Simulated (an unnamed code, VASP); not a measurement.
One calculation of HfSeS, two programs

```
CELL_PARAMETERS angstrom
3.70204 0.00000 0.00000
-1.85102 3.20606 0.00000
0.00000 0.00000 17.97250
ATOMIC_POSITIONS crystal
Hf 0.00000 0.00000 0.49377
Se 0.33333 0.66667 0.58270
S 0.66667 0.33333 0.41730
```

Alike in both runs: task single point; functional PBEsol; k mesh 8 × 8 × 1; occupations gaussian, width 0.05 eV; no spin polarisation.

|  | VASP | unnamed code |
| --- | --- | --- |
| version | VASP 6.6.1 | unnamed code |
| potentials or method | VASP PAW PBE potentials, release 64 (Hf_pv, Se, S), cutoff 400 eV | all-electron LAPW, scalar-relativistic |

VASP gave:

| Quantity | Value |
| --- | --- |
| gap on the k mesh at the Fermi level (eV) | 0.83 |
| least direct gap on the mesh (eV) | 1.58 |
| rms of the force components (eV/Å) | 0.047 |

Estimate the unnamed code's values.

gap on the k mesh at the Fermi level (eV): 0.81; least direct gap on the mesh (eV): 1.57; rms of the force components (eV/Å): 0.035.

VASP's potentials were made for PBE, not for PBEsol. Atom by atom the forces differ by 0.021 eV/Å (rms over components). The unnamed code ran all-electron here, and VASP with PAW potentials.

Neither program's run includes spin-orbit coupling.

Time and hardware:

- unnamed code: 75 s of wall time on 4 threads of an Intel Xeon at 2.7 GHz, started by `dft run input.yaml --threads 4 --pin off --max-ram 10240MiB --backend cpu --events-out ev --progress --plain --runs-dir out`.

Each time is that of a single run on a shared host, so it is rough. A run may also have computed things that aren't shown. The unnamed code was a development build. These times show the scale of the cost.
